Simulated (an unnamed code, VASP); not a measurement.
# BN: VASP beside the unnamed code

POSCAR

```
BN
1.0
    2.5693894996      0.0000000000      0.0000000000
   -1.2846947498      2.2251565788      0.0000000000
    0.0000000000      0.0000000000      4.2498934949
B N
2 2
Direct
    0.3333333333      0.6666666667      0.0000783236
    0.6666666667      0.3333333333      0.5000783236
    0.3333333333      0.6666666667      0.3749216764
    0.6666666667      0.3333333333      0.8749216764
```

The input INCAR.step1:

```
ALGO = Normal
EDIFF = 1E-5
ENCUT = 1460
GGA = PE
GGA_COMPAT = False
ISMEAR = 0
LASPH = True
LCHARG = False
LREAL = False
LWAVE = True
NBANDS = 16
NELM = 120
PREC = Accurate
SIGMA = 0.01
```

Contents of INCAR.step2:

```
ALGO = Normal
EDIFF = 1E-6
ENCUT = 1460
GGA_COMPAT = False
ISIF = 2
ISMEAR = 0
ISTART = 1
LASPH = True
LCHARG = False
LMIXTAU = True
LREAL = False
LWAVE = False
METAGGA = R2SCAN
NBANDS = 16
NELM = 120
PREC = Accurate
SIGMA = 0.01
```

Contents of KPOINTS:

```
k-points
0
Gamma
  12 12 6
```

Input for the unnamed code:

```yaml
crystal:
  lattice:
    - [2.5693894996, 0.0, 0.0]
    - [-1.2846947498, 2.2251565788, 0.0]
    - [0.0, 0.0, 4.2498934949]
  atoms:
    - { symbol: B, position: [0.3333333333, 0.6666666667, 7.83236e-05] }
    - { symbol: B, position: [0.6666666667, 0.3333333333, 0.5000783236] }
    - { symbol: "N", position: [0.3333333333, 0.6666666667, 0.3749216764] }
    - { symbol: "N", position: [0.6666666667, 0.3333333333, 0.8749216764] }
kpoints:
  mp_grid: { grid: [12, 12, 6] }
  band_path:
    path:
      - [0.0, 0.0, 0.0]
      - [0.5, 0.0, 0.0]
      - [0.3333333333, 0.3333333333, 0.0]
      - [0.0, 0.0, 0.5]
      - [0.5, 0.0, 0.5]
      - [0.3333333333, 0.3333333333, 0.5]
      - [0.1, 0.0, 0.0]
    npoints: 1
hamiltonian:
  xc: r2scan
scf:
  occupations: { method: fixed }
  n_extra_bands: 5
output:
  forces: true
  stress: true
  eigenvalues: true
  write_density: true
  write_potential: true
  elf: true
  volumetric_format: npy
```

Change from the starting cell: hydrostatic strain +1.0%.

Alike in both runs: task single point; functional r2SCAN; k mesh 12 × 12 × 6; no spin polarisation.

|  | VASP | unnamed code |
| --- | --- | --- |
| version | VASP 6.6.1 | unnamed code |
| potentials or method | VASP PAW PBE potentials, release 64 (B_h, N_h) | plane waves, PAW |
| plane-wave cutoff (eV) | 1460 | 500 |
| occupations | gaussian, width 0.01 eV | fixed |
| valence electrons in the cell | 16 | 16 |

```csv
,VASP,unnamed code,unnamed code less VASP
gap on the k mesh at the Fermi level (eV),5.79,5.80,+0.016
pressure (GPa),-11.5,-11.1,+0.41
"traceless stress, the component that is largest in VASP (GPa)",-0.05,-0.07,-0.019
```

VASP's potentials were made for PBE, not for r2SCAN.

Time and hardware:

- unnamed code: 2.6 s of wall time on 2 threads of an AMD EPYC 7R13 (Zen 3), started by `dft run input.yaml --threads 2 --pin off --max-ram 29491MiB --backend cpu --events-out ev --progress --plain --runs-dir out`.

Each run was timed once on a shared host, so it is rough. A time includes anything else that the run computed. The unnamed code was a development build.
